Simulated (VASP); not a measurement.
A run of VASP 6.6.1 is set up as follows.

INCAR

```
PREC = Accurate
ENCUT = 520
EDIFF = 1E-6
ISMEAR = -1
SIGMA = 0.08
LREAL = F
LASPH = T
NELM = 80
ALGO = Normal
ISIF = 2
LWAVE = F
LCHARG = T
GGA = PE
LELF = T
LVHAR = T
NBANDS = 14
```

Contents of KPOINTS:

```
Automatic mesh
0
Gamma
  14 14 14
```

POSCAR

```
Rh
1.0
    2.5858026830      0.0000000000      0.0000000000
    0.0000000000      2.5858026830      0.0000000000
    0.0000000000      0.0000000000      2.5858026830
Rh
1
Direct
    0.0000000000      0.0000000000      0.0000000000
```

Potentials or basis: VASP PAW PBE potentials, release 64 (Rh_pv).

Command:

```console
$ cat potpaw_PBE.64/Rh_pv/POTCAR > POTCAR
$ mpirun -np 1 vasp_std > vasp.out
```

(1) Estimate the pressure.

Results:

(1) -9.2 GPa.

The PBE single point behind this took 14 s of wall time on one MPI rank of Intel Xeon 6975P-C. The host was shared with other jobs, which can slow a run.
